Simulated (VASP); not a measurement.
A run of VASP 6.6.1 is set up as follows.

File INCAR:

```
PREC = Accurate
ENCUT = 520
EDIFF = 1E-8
ISMEAR = 0
SIGMA = 0.1
LREAL = F
LASPH = T
NELM = 100
ALGO = Normal
ISIF = 2
LWAVE = F
LCHARG = F
GGA = PE
IBRION = 8
NSW = 1
```

Contents of KPOINTS:

```
Automatic mesh
0
Gamma
  16 16 16
```

The input POSCAR:

```
As
1.0
    1.9039945502      1.0992717661      3.6183669900
   -1.9039945502      1.0992717661      3.6183669900
    0.0000000000     -2.1985435322      3.6183669900
As
2
Direct
    0.7739360962      0.7739360962      0.7739360962
    0.2260639038      0.2260639038      0.2260639038
```

Potentials or basis: VASP PAW PBE potentials, release 64 (As).

The run is started by

```bash
$ cat potpaw_PBE.64/As/POTCAR > POTCAR
$ mpirun -np 1 vasp_std > vasp.out
```

(1) Estimate the highest phonon frequency at Γ.

Results:

(1) 249 cm⁻¹.

Cost: the PBE phonon run behind this needed 17 min (wall time) on one MPI rank of Intel Xeon 6975P-C (Granite Rapids). The host was shared with other jobs.
